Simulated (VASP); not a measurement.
# Si (a cell with a defect) in VASP: relaxation of the atoms with PBE+D3(BJ)

Aim: the relaxation of the atoms of Si (a cell with a defect) with PBE+D3(BJ).

Program: VASP 6.6.1. These are calculated values, not measurements. Logs are shortened: lines on timing, memory, paths and dates and some standing lists are left out, and cuts for length are marked.

### Step 1. The cell of the first run

The cell holds a defect, 17 atoms: a = 7.679 Å, b = 7.679 Å, c = 7.679 Å, α = 60.00°, β = 60.00°, γ = 60.00°.

### Step 2. Relaxation of the atoms, PBE+D3(BJ)

INCAR

```
  ALGO = Normal
  EDIFF = 1E-6
  EDIFFG = -0.03
  ENCUT = 520
  GGA = PE
  IBRION = 2
  ISIF = 2
  ISMEAR = 0
  IVDW = 12
  LASPH = T
  LCHARG = F
  LREAL = Auto
  LWAVE = F
  NELM = 80
  NSW = 80
  PREC = Accurate
  SIGMA = 0.02
```

KPOINTS

```
k-points
0
Gamma
  2 2 2
```

POSCAR

```
Si
1.0
    0.0000000000      5.4300000000      5.4300000000
    5.4300000000      0.0000000000      5.4300000000
    5.4300000000      5.4300000000      0.0000000000
Si
17
Direct
    0.0000000000      0.0000000000      0.0000000000
    0.1250000000      0.1250000000      0.1250000000
    0.0000000000      0.0000000000      0.5000000000
    0.1250000000      0.1250000000      0.6250000000
    0.0000000000      0.5000000000      0.0000000000
    0.1250000000      0.6250000000      0.1250000000
    0.0000000000      0.5000000000      0.5000000000
    0.1250000000      0.6250000000      0.6250000000
    0.5000000000      0.0000000000      0.0000000000
    0.6250000000      0.1250000000      0.1250000000
    0.5000000000      0.0000000000      0.5000000000
    0.6250000000      0.1250000000      0.6250000000
    0.5000000000      0.5000000000      0.0000000000
    0.6250000000      0.6250000000      0.1250000000
    0.5000000000      0.5000000000      0.5000000000
    0.6250000000      0.6250000000      0.6250000000
    0.3751466300     -0.1143750500      0.3721956600
```

Potentials or basis: VASP PAW PBE potentials, release 64 (Si).

On the command line:

```bash
$ cat potpaw_PBE.64/Si/POTCAR > POTCAR
$ mpirun -np 1 vasp_std > vasp.out
```

OUTCAR:

```text
EDIFF = 1E-6
   EDIFFG = -0.03
   ENCUT = 520
   GGA = PE
   IBRION = 2
   ISIF = 2
   ISMEAR = 0
   IVDW = 12
   LASPH = T
   LREAL = Auto
   NELM = 80
   NSW = 80
   PREC = Accurate
 IVDW          = 12

 ion  position               nearest neighbor table
   1  0.000  0.000  0.000-   2 2.35   4 2.35   6 2.35  10 2.35
   2  0.125  0.125  0.125-   1 2.35   3 2.35   5 2.35   9 2.35  17 2.70
   3  0.000  0.000  0.500-   2 2.35   4 2.35   8 2.35  12 2.35  17 2.35
   4  0.125  0.125  0.625-   1 2.35   3 2.35   7 2.35  11 2.35  17 2.67
   5  0.000  0.500  0.000-   2 2.35   6 2.35   8 2.35  14 2.35
   6  0.125  0.625  0.125-   1 2.35   5 2.35   7 2.35  13 2.35
   7  0.000  0.500  0.500-   4 2.35   6 2.35   8 2.35  16 2.35
   8  0.125  0.625  0.625-   3 2.35   5 2.35   7 2.35  15 2.35  17 2.77
   9  0.500  0.000  0.000-  17 2.33  10 2.35  12 2.35  14 2.35   2 2.35
  10  0.625  0.125  0.125-   1 2.35   9 2.35  11 2.35  13 2.35  17 2.66
  11  0.500  0.000  0.500-  17 2.30  10 2.35  12 2.35  16 2.35   4 2.35
  12  0.625  0.125  0.625-   3 2.35   9 2.35  11 2.35  15 2.35
  13  0.500  0.500  0.000-   6 2.35  10 2.35  14 2.35  16 2.35
  14  0.625  0.625  0.125-   5 2.35   9 2.35  13 2.35  15 2.35  17 2.76
  15  0.500  0.500  0.500-   8 2.35  12 2.35  14 2.35  16 2.35  17 2.42
  16  0.625  0.625  0.625-   7 2.35  11 2.35  13 2.35  15 2.35  17 2.73
  17  0.375  0.886  0.372-  11 2.30   9 2.33   3 2.35  15 2.42  10 2.66   4 2.67   2 2.70  16 2.73
                            14 2.76   8 2.77

  LATTYP: Found a face centered cubic cell.
 ALAT       =    10.8600000000

  Lattice vectors:

 A1 = (   0.0000000000,   5.4300000000,   5.4300000000)
 A2 = (   5.4300000000,   0.0000000000,   5.4300000000)
 A3 = (   5.4300000000,   5.4300000000,   0.0000000000)

Analysis of symmetry for initial positions (statically):
=====================================================================
 Subroutine PRICEL returns:
 Original cell was already a primitive cell.

 Routine SETGRP: Setting up the symmetry group for a
 face centered cubic supercell.

 Subroutine GETGRP returns: Found  1 space group operations
 (whereof  1 operations were pure point group operations)
 out of a pool of 48 trial point group operations.

The static configuration has the point symmetry C_1 .

Analysis of symmetry for dynamics (positions and initial velocities):
=====================================================================
 Subroutine PRICEL returns:
 Original cell was already a primitive cell.

 Routine SETGRP: Setting up the symmetry group for a
 face centered cubic supercell.

 Subroutine GETGRP returns: Found  1 space group operations
 (whereof  1 operations were pure point group operations)
 out of a pool of 48 trial point group operations.

The dynamic configuration has the point symmetry C_1 .

 Subroutine INISYM returns: Found  1 space group operations
[... 93 lines left out ...]
   number of dos      NEDOS =    301   number of ions     NIONS =     17
   total plane-waves  NPLWV = 216000
   dimension x,y,z NGX =    60 NGY =   60 NGZ =   60
   dimension x,y,z NGXF=   120 NGYF=  120 NGZF=  120
   ions per type =              17
   NGX,Y,Z   is equivalent  to a cutoff of  12.99, 12.99, 12.99 a.u.
   NGXF,Y,Z  is equivalent  to a cutoff of  25.98, 25.98, 25.98 a.u.
 SYSTEM =  unknown system
   PREC   = accura    normal or accurate (medium, high low for compatibility)
   ISTART =      0    job   : 0-new  1-cont  2-samecut
   ICHARG =      2    charge: 1-file 2-atom 10-const
   ISPIN  =      1    spin polarized calculation?
   LNONCOLLINEAR =      F non collinear calculations
   LSORBIT =      F    spin-orbit coupling
   LASPH  =      T    aspherical Exc in radial PAW
   ENCUT  =  520.0 eV  38.22 Ry    6.18 a.u.  14.28 14.28 14.28*2*pi/ulx,y,z
   NELM   =     80;   NELMIN=  2; NELMDL= -5     # of ELM steps
   EDIFF  = 0.1E-05   stopping-criterion for ELM
   LREAL  =      T    real-space projection
   EDIFFG = -.3E-01   stopping-criterion for IOM
   NSW    =     80    number of steps for IOM
   IBRION =      2    ionic relax: 0-MD 1-quasi-New 2-CG
   NFREE  =      1    steps in history (QN), initial steepest desc. (CG)
   ISIF   =      2    stress and relaxation
   ISYM   =      2    0-nonsym 1-usesym 2-fastsym
   POTIM  = 0.5000    time-step for ionic-motion
   TEBEG  =    0.0;   TEEND  =   0.0 temperature during run
   PSTRESS=    0.0 pullay stress
   NELECT =      68.0000    total number of electrons
   NUPDOWN=      -1.0000    fix difference up-down
   EMIN   =  10.00;   EMAX   =-10.00  energy-range for DOS
   EFERMI =   0.00;   METHOD = LEGACY
   ISMEAR =     0;   SIGMA  =   0.02  broadening in eV -4-tet -1-fermi 0-gaus
   EFERMI_NEDOS =   21; number of points for ismear=-14 and -15
   IALGO  =     38    algorithm
   IMIX   =      4    mixing-type and parameters
     AMIX     =   0.40;   BMIX     =  1.00
     AMIX_MAG =   1.60;   BMIX_MAG =  1.00
  volume/ion in A,a.u.               =      18.84       127.11
  Fermi-wavevector in a.u.,A,eV,Ry     =   0.976715  1.845724 12.979587  0.953973
  Thomas-Fermi vector in A             =   2.107356
   LORBIT       =      0    0 simple, 1 ext, 2 COOP (PROOUT), +10 PAW based schemes
   GGA     = PE    functional components
   LHFCALC =     F    Hartree Fock is set to
   AEXX    =    0.0000 exact exchange contribution
   IVDW    =    12    specifies the selected vdW correction
   LEPSILON=     F    determine dielectric tensor
   LRPA    =     F    only Hartree local field effects (RPA)
 conjugate gradient relaxation of ions
 non-spin polarized calculation
 Gauss-broadening in eV      SIGMA  =   0.02
  energy-cutoff  :      520.00
  volume of cell :      320.21
 maximum number of plane-waves:      8646
 NGX is ok and might be reduce to    60

--------------------------------------- Ionic step        1  -------------------------------------------

 number of electron      68.0000004 magnetization

 Free energy of the ion-electron system (eV)
  ---------------------------------------------------
  ext. energy  EPLUGINS =         0.00000000
  ---------------------------------------------------
  free energy    TOTEN  =       -87.84656682 eV

  energy without entropy =      -87.84272606  energy(sigma->0) =      -87.84464644

------------------------ aborting loop because EDIFF is reached ----------------------------------------

 Edisp (eV)   -5.64466

 E8    (eV) :    -2.3351
[... 321 lines left out ...]
--------------------------------------- Ionic step        7  -------------------------------------------

 number of electron      68.0000000 magnetization

 Free energy of the ion-electron system (eV)
  ---------------------------------------------------
  ext. energy  EPLUGINS =         0.00000000
  ---------------------------------------------------
  free energy    TOTEN  =       -87.98952504 eV

  energy without entropy =      -87.98566864  energy(sigma->0) =      -87.98759684

 E-fermi :   6.9200     XC(G=0):  -9.6742

 val. band max:        6.6833535412   @ k =   0.0000   0.0000   0.0000
 cond. band min:       6.9259583870   @ k =   0.5000   0.0000   0.5000
 fundamental gap:      0.2426048458
 Fermi energy:         6.9200178593

 k-point     1 :       0.0000    0.0000    0.0000
  band No.  band energies     occupation
      1      -6.3193      2.00000
      2      -3.7759      2.00000
      3      -3.6293      2.00000
      4      -3.6287      2.00000
      5      -3.6263      2.00000
      6      -2.8035      2.00000
[... 405 lines left out ...]
  FREE ENERGIE OF THE ION-ELECTRON SYSTEM (eV)
  ---------------------------------------------------
  free  energy   TOTEN  =       -93.6328821035 eV

  energy  without entropy=      -93.6290256976  energy(sigma->0) =      -93.63095390

 reached required accuracy - stopping structural energy minimisation
```

OSZICAR:

```text
N       E                     dE             d eps       ncg     rms          rms(c)
DAV:   1     0.188680378629E+03    0.18868E+03   -0.26818E+04   688   0.132E+03
DAV:   2    -0.712035679187E+02   -0.25988E+03   -0.25012E+03   827   0.188E+02
DAV:   3    -0.890319476222E+02   -0.17828E+02   -0.17499E+02   856   0.426E+01
DAV:   4    -0.895477217093E+02   -0.51577E+00   -0.50774E+00   848   0.843E+00
[... 48 lines left out ...]
       N       E                     dE             d eps       ncg     rms          rms(c)
DAV:   1    -0.879895023038E+02   -0.12920E-03   -0.53192E-03   706   0.287E-01    0.374E-02
DAV:   2    -0.879895278097E+02   -0.25506E-04   -0.33174E-04   824   0.708E-02    0.132E-02
DAV:   3    -0.879895252538E+02    0.25559E-05   -0.12092E-05   760   0.147E-02    0.722E-03
DAV:   4    -0.879895250412E+02    0.21259E-06   -0.29825E-06   656   0.617E-03
   7 F= -.93632882E+02 E0= -.93630954E+02  d E =-.123641E-02
```

Run time: 6.6 min. Hardware: 1 thread of Intel Xeon Platinum 8488C (Sapphire Rapids), shared host; peak memory 0.51 GiB.

What came out:

```yaml
Free_energy: -93.6329 eV
Energy_gained_by_relaxing: 8.3 meV/atom
Ionic_steps: 7
Pressure_after_relaxing: 2.4 GPa
Largest_force_after_relaxing: 0.028 eV/Å
Band_gap_on_the_k_mesh: zero (bands 34 and 35 overlap by 0.25 eV)
Dispersion_energy_per_atom: -0.332 eV
```

Forces on the atoms (eV/Å):
```
Si   0.008 -0.009  0.006
Si  -0.008  0.012 -0.003
Si   0.022 -0.017  0.000
Si  -0.013  0.010  0.004
Si   0.001  0.009  0.000
Si  -0.002 -0.001 -0.002
Si  -0.006  0.003 -0.005
Si   0.007 -0.010  0.009
Si   0.002 -0.011  0.019
Si   0.003  0.007 -0.012
Si   0.002 -0.011  0.005
Si  -0.007  0.011 -0.010
Si  -0.007  0.005 -0.006
Si   0.010 -0.013  0.008
Si  -0.013  0.017 -0.010
Si   0.016 -0.011  0.015
Si  -0.013  0.010 -0.017
```

The path:
```csv
step,energy change (eV),largest force (eV/Å),pressure (GPa)
1,0.0000,1.2113,2.91
2,-0.1356,0.1915,2.41
3,-0.1359,0.2028,2.39
4,-0.1403,0.1037,2.38
5,-0.1404,0.1070,2.39
6,-0.1415,0.0504,2.39
7,-0.1417,0.0275,2.40
```

Final structure:
```cif
data_structure
_symmetry_space_group_name_H-M 'P 1'
_symmetry_Int_Tables_number 1
_cell_length_a 7.6792
_cell_length_b 7.6792
_cell_length_c 7.6792
_cell_angle_alpha 60.000
_cell_angle_beta 60.000
_cell_angle_gamma 60.000
_cell_volume 320.21
loop_
_atom_site_label
_atom_site_type_symbol
_atom_site_fract_x
_atom_site_fract_y
_atom_site_fract_z
_atom_site_occupancy
Si1 Si 0.00061 0.99838 0.00055 1
Si2 Si 0.12197 0.12817 0.12186 1
Si3 Si 0.99376 0.00198 0.50212 1
Si4 Si 0.12201 0.12819 0.62808 1
Si5 Si 0.00034 0.50059 0.00028 1
Si6 Si 0.12501 0.62487 0.12504 1
Si7 Si 0.00041 0.50065 0.49869 1
Si8 Si 0.12194 0.62222 0.62795 1
Si9 Si 0.50234 0.00219 0.99306 1
Si10 Si 0.62812 0.12820 0.12194 1
Si11 Si 0.50279 0.00260 0.50283 1
Si12 Si 0.62499 0.12766 0.62427 1
Si13 Si 0.49862 0.50069 0.00039 1
Si14 Si 0.62801 0.62224 0.12184 1
Si15 Si 0.50126 0.49625 0.50125 1
Si16 Si 0.62804 0.62226 0.62801 1
Si17 Si 0.37496 0.87847 0.37405 1
```

Caveat: the k points lie up to 0.50 Å⁻¹ apart.

The gap in the log of VASP goes by the Fermi energy; the results here count the filled bands.